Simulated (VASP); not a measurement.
Write the native input for VASP 6.6.1 that does the following.

| Property | Result |
| --- | --- |
| Task | electric field gradients |
| Functional | PBE |
| Potentials or basis | VASP PAW PBE potentials, release 64 (Si) |
| Cutoff | 520 eV |
| k mesh | 14 × 14 × 14 |
| Occupations | fermi-dirac, width 0.03 eV |
| Spin | no spin polarisation |
| Dipole correction | no |
| Further INCAR settings | ALGO = Normal; EDIFF = 1e-08; NBANDS = 8 |

The structure of Si lies in POSCAR:

```
Si
1.0
    2.4981737430      0.0000000000      0.0000000000
    0.0000000000      2.4981737430      0.0000000000
    0.0000000000      0.0000000000      2.4981737430
Si
1
Direct
    0.0000000000      0.0000000000      0.0000000000
```

This cell differs from its parent crystal: volume scaled by 0.96.

The input as run:

INCAR

```
PREC = Accurate
ENCUT = 520
EDIFF = 1E-8
ISMEAR = -1
SIGMA = 0.03
LREAL = False
LASPH = True
NELM = 60
ALGO = Normal
ISIF = 2
LWAVE = False
LCHARG = False
GGA = PE
LEFG = True
NBANDS = 8
```

KPOINTS

```
regular mesh
0
Gamma
  14 14 14
```

Potentials or basis: VASP PAW PBE potentials, release 64 (Si).

Launch:

```console
$ cat potpaw_PBE.64/Si/POTCAR > POTCAR
$ mpirun -np 1 vasp_std > vasp.out
```

It gave:

The pressure is 4.5 GPa. The band gap on the k mesh is zero (band 2 reaches 16.19 eV, above the bottom of band 3 at 5.75 eV).

Caveat: without QUAD_EFG the Cq values of the log hold for a quadrupole moment of 1 mb, not for the nuclei.

Run time: 7.6 s on 1 thread of Intel Xeon 6975P-C, on a shared host, peak memory 0.13 GiB.
